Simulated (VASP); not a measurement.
Wanted: the native input for a VASP 6.6.1 run.

- Task: single point
- Functional: PBE
- Potentials or basis: VASP PAW PBE potentials, release 64 (Fe)
- Cutoff: 520 eV
- k mesh: 6 × 6 × 1
- Occupations: fermi-dirac, width 0.1 eV
- Spin: collinear spin, ferromagnetic start
- Starting moments: [3.3, 2.75, 2.97, 2.86, 3.41] μB
- Hubbard terms: Fe d U = 2.0 eV
- Dipole correction: no
- Further INCAR settings: ALGO = Normal; EDIFF = 1e-06; NBANDS = 32; NELMDL = -8

The structure of Fe lies in POSCAR:

```
Fe
1.0
    2.8300000000      0.0000000000      0.0000000000
    0.0000000000      2.8300000000      0.0000000000
    0.0000000000      0.0000000000     18.6600000000
Fe
5
Direct
    0.0000000000      0.0000000000      0.3502100000
    0.5000000000      0.5000000000      0.4236390000
    0.0000000000      0.0000000000      0.5003160000
    0.5000000000      0.5000000000      0.5759480000
    0.0000000000      0.0000000000      0.6523290000
```

The input as run:

INCAR

```
SYSTEM = Fe
PREC = Accurate
ENCUT = 520
EDIFF = 1E-6
ISMEAR = -1
SIGMA = 0.1
LREAL = .FALSE.
LASPH = .TRUE.
NELM = 200
ALGO = Normal
ISIF = 2
LWAVE = .FALSE.
LCHARG = .TRUE.
ISPIN = 2
MAGMOM = 3.3 2.75 2.97 2.86 3.41
LORBIT = 11
LMAXMIX = 4
LDAU = .TRUE.
LDAUTYPE = 2
LDAUL = 2
LDAUU = 2
LDAUJ = 0
LDAUPRINT = 1
GGA = PE
LELF = .TRUE.
LVHAR = .TRUE.
NBANDS = 32
GGA_COMPAT = .FALSE.
NELMDL = -8
```

KPOINTS

```
regular mesh
0
G
  6 6 1
  0 0 0
```

Potentials or basis: VASP PAW PBE potentials, release 64 (Fe).

Run with:

```bash
$ cat potpaw_PBE.64/Fe/POTCAR > POTCAR
$ mpirun -np 1 vasp_std > vasp.out
```

Results of the run:

```json
{
  "Largest force": "0.636 eV/Å",
  "Net moment": "14.10 μB per cell",
  "Site moments": "Fe +3.11, +2.56, +2.73, +2.59, +3.14 μB",
  "Valence electrons inside the program's atomic spheres": "Fe 6.96, 7.33, 7.28, 7.31, 6.92"
}
```

Caveat: the k points lie up to 0.37 Å⁻¹ apart; there is no dipole correction, which matters where the two faces differ; the U is typed as a test and isn't derived for this compound.

Wall time 4.1 min on 1 thread of Intel(R) Xeon(R) Processor (Emerald Rapids) (shared host), peak memory 0.34 GiB.
